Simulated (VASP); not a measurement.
Runs of VASP 6.6.1 on Ta2Si. The structure is that of space group Fm-3m (No. 225), or close to it. The cells are those of the table. 

```tsv
task	cell	k mesh for the DOS	occupations for the DOS	gap on the mesh (eV)	pressure (GPa)	largest force (eV/Å)
single point	a = 4.235, b = 4.235, c = 4.256 Å, angles 59.8, 59.8, 59.7°, 3 atoms	-	-	none	0.3	0.07
single point	a = 4.207 Å, angles 60.0°, 3 atoms	-	-	none	4.2	-
single point	a = 4.291 Å, angles 60.0°, 3 atoms	-	-	none	-6.3	-
single point	a = 4.178 Å, angles 60.0°, 3 atoms	-	-	none	8.4	-
single point	a = 4.235 Å, angles 60.0°, 3 atoms	-	-	none	(c)	0.66
single point	a = 4.135 Å, angles 60.0°, 3 atoms	-	-	none	(a)	-
single point	a = 4.269 Å, angles 60.0°, 3 atoms	-	-	none	(b)	-
```

Alike in all rows: level PBEsol; potentials or basis VASP PAW PBE potentials, release 64 (Ta_pv, Si); no spin polarisation; k mesh 10 × 10 × 10; cutoff (eV) 520; smearing gaussian 0.05 eV.

Estimate the missing entries.

(a) 15.5; (b) -3.9; (c) 0.6.

Caveats: the PAW data sets were made with another functional, which shifts forces and pressure a little; spin-orbit coupling is left out, which moves the levels of the heavy elements.

A k mesh can miss the band edges, and the runs leave out spin-orbit coupling on Ta.

A gap of «none» marks levels without a gap at the run's occupations.

Cost: 7 timed runs behind this (PBEsol single point; inputs of 3 atoms) needed 20 to 96 s of wall time each (median 24 s), on one MPI rank of Intel Xeon 6975P-C (Granite Rapids). Launch command: `mpirun -np 1 vasp_std > vasp.out`. The hosts were shared with other jobs, which can slow a run.
